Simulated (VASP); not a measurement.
Here is a VASP 6.6.1 calculation.

INCAR

```
ALGO = Normal ; EDIFF = 1E-6
ENCUT = 500 ; GGA = PS
GGA_COMPAT = False ; ISIF = 2
ISMEAR = 0 ; LASPH = True
LCHARG = False ; LREAL = False
LWAVE = False ; NBANDS = 16
NELM = 120 ; PREC = Accurate
SIGMA = 0.01
```

Contents of KPOINTS:

```
k-points
0
Gamma
  6 6 6
```

The input POSCAR:

```
GaP
1.0
   -0.0216483607      2.7028567878      2.7028567878
    2.7028567878     -0.0216483607      2.7028567878
    2.7028567878      2.7028567878     -0.0216483607
Ga P
1 1
Direct
   -0.0005933935     -0.0005933935     -0.0005933935
    0.2505933935      0.2505933935      0.2505933935
```

Potentials or basis: VASP PAW PBE potentials, release 64 (Ga_d, P).

Launch:

```bash
$ cat potpaw_PBE.64/Ga_d/POTCAR potpaw_PBE.64/P/POTCAR > POTCAR
$ mpirun -np 1 vasp_std > vasp.out
```

Q: Predict the pressure.

A: 0.5 GPa.

Q: Estimate the band gap on the k mesh.

A: 1.40 eV, indirect (least direct gap 1.78 eV).

Q: Predict the largest force.

A: 0.003 eV/Å.

Stress tensor (GPa, compression positive):
```
0.47 0.53 0.53
0.53 0.47 0.53
0.53 0.53 0.47
```

Caveat: the PAW data sets were made with another functional, which shifts forces and pressure a little. A hybrid or GW would open this gap; PBEsol tends to underestimate it.

Run time: the PBEsol single point behind this (2 atoms in its input) took 11 s of wall time on one MPI rank of AMD EPYC 9R45 (Zen 5). The host was shared, so the time is rough.
